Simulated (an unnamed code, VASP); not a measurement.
# Two plane-wave programs on Zn2F

Contents of INCAR:

```
PREC = Accurate
ENCUT = 600
EDIFF = 1E-6
ISMEAR = 0
SIGMA = 0.1
LREAL = F
LASPH = T
NELM = 80
ALGO = Fast
ISIF = 3
LWAVE = F
LCHARG = F
GGA = PE
IBRION = 2
NSW = 90
EDIFFG = -0.04
```

File KPOINTS:

```
Automatic mesh
0
Gamma
  6 6 6
```

The input POSCAR:

```
Zn2F
1.0
    3.3872890069      0.0000000000      0.0000000000
   -1.6936445034      2.9334783299      0.0000000000
    0.0000000000      0.0000000000      3.6573718513
Zn F
2 1
Direct
    0.3333333333      0.6666666667      0.5000000000
    0.6666666667      0.3333333333      0.5000000000
    0.0000000000      0.0000000000      0.0000000000
```

Input for the unnamed code:

```yaml
crystal:
  lattice:
    - [3.3872890069, 0.0, 0.0]
    - [-1.6936445034, 2.9334783299, 0.0]
    - [0.0, 0.0, 3.6573718513]
  atoms:
    - { symbol: Zn, position: [0.3333333333, 0.6666666667, 0.5] }
    - { symbol: Zn, position: [0.6666666667, 0.3333333333, 0.5] }
    - { symbol: F, position: [0.0, 0.0, 0.0] }
basis:
  ecutwfc: 420
kpoints:
  mp_grid: { grid: [6, 6, 6] }
hamiltonian:
  xc: pbe
scf:
  occupations: { method: gaussian, width: 0.1 }
  lower_state_search: "off"
output:
  forces: true
  stress: true
  eigenvalues: true
relax:
  adjacent_minimum: "off"
  f_tol: 0.04
  max_steps: 70
  cell: { stress_tol: 0.4 }
```

Alike in both runs: task relaxation of cell and atoms; functional PBE; k mesh 6 × 6 × 6; occupations gaussian, width 0.1 eV; no spin polarisation.

|  | VASP | unnamed code |
| --- | --- | --- |
| version | VASP 6.6.1 | unnamed code |
| potentials or method | VASP PAW PBE potentials, release 64 (Zn, F), cutoff 600 eV | scalar-relativistic, plane waves, PAW |
| valence electrons in the cell | 31 | 31 |

|  | VASP | unnamed code | unnamed code less VASP |
| --- | --- | --- | --- |
| gap on the k mesh at the Fermi level, each at its own relaxed structure (eV) | none | none | - |
| relaxed volume (Å³/atom) | 15.70 | 16.13 | +0.421 |
| relaxed length of the cell vector where the two differ most in proportion (Å) | 4.234 | 4.311 | +0.0762 |

A gap of «none» marks a metal or a gap that the smearing closes.

Noted on VASP's run: the volume moved by over 15 %.

Cost of the runs:

|  | unnamed code | VASP |
| --- | --- | --- |
| wall time | 23 s | not given |
| run on | 1 thread | 1 core |
| processor | Arm Neoverse V2 | virtual AMD Turin |
| launch command | `dft run input.yaml --threads 1 --pin off --max-ram 2560MiB --backend cpu --events-out ev --progress --plain --runs-dir out` | `mpirun -np 1 vasp_std > vasp.out` |

Each run was timed once on a host shared with other jobs, which can slow it. The unnamed code's time covers its whole relaxation, of 14 steps. The unnamed code was a development build. These times show the scale of the cost.
